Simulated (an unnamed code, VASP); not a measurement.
## Lu in VASP and in the unnamed code

File INCAR:

```
SYSTEM = Lu
PREC = Accurate
ENCUT = 520
EDIFF = 1E-7
ISMEAR = -1
SIGMA = 0.05
LREAL = .False.
LASPH = .True.
NELM = 80
ALGO = Normal
ISIF = 2
LWAVE = .False.
LCHARG = .False.
GGA = PE
NBANDS = 32
```

File KPOINTS:

```
Automatic mesh
0
Gamma
  15 15 15
  0 0 0
```

The input POSCAR:

```
Lu
1.0
   -2.7829531803      2.7829531803      1.5340750168
    2.7829531803     -2.7829531803      1.5340750168
    2.7829531803      2.7829531803     -1.5340750168
Lu
2
Direct
   -0.3750000000     -0.1250000000     -0.2500000000
    0.3750000000      0.1250000000      0.2500000000
```

Input for the unnamed code:

```yaml
crystal:
  lattice:
    - [-2.7829531803, 2.7829531803, 1.5340750168]
    - [2.7829531803, -2.7829531803, 1.5340750168]
    - [2.7829531803, 2.7829531803, -1.5340750168]
  atoms:
    - { symbol: Lu, position: [-0.375, -0.125, -0.25] }
    - { symbol: Lu, position: [0.375, 0.125, 0.25] }
kpoints:
  mp_grid: { grid: [15, 15, 15] }
scf:
  occupations: { method: fermi_dirac, width: 0.05 }
hamiltonian:
  xc: pbe
  pseudopotentials: { kind: all_electron, lapw: { basis_error: 0.001 } }
output:
  forces: true
  stress: true
  eigenvalues: true
  populations: true
```

Change from the starting cell: volume scaled by 0.78, LAPW.

Alike in both runs: task single point; functional PBE; k mesh 15 × 15 × 15; occupations fermi-dirac, width 0.05 eV; no spin polarisation.

```csv
,VASP,unnamed code
version,VASP 6.6.1,unnamed code
potentials or method,"VASP PAW PBE potentials, release 64 (Lu), cutoff 520 eV","all-electron LAPW, scalar-relativistic"
```

```tsv
	VASP	unnamed code	unnamed code less VASP
pressure (GPa)	13.8	13.3	-0.44
traceless stress, the component that is largest in VASP (GPa)	-0.06	0.02	+0.073
```

The unnamed code ran all-electron here, and VASP with PAW potentials.

Spin-orbit coupling is off throughout.

Cost of the runs:

- unnamed code: 85 s of wall time on 1 thread of an Intel Xeon 6975P-C (Granite Rapids), started by `dft run input.yaml --threads 1 --pin off --max-ram 2048MiB --backend cpu --events-out ev --progress --plain --runs-dir out`.

Each time is that of a single run on a host shared with other jobs, which can slow it. A time includes anything else that the run computed. The unnamed code was a development build. These times show the scale of the cost.
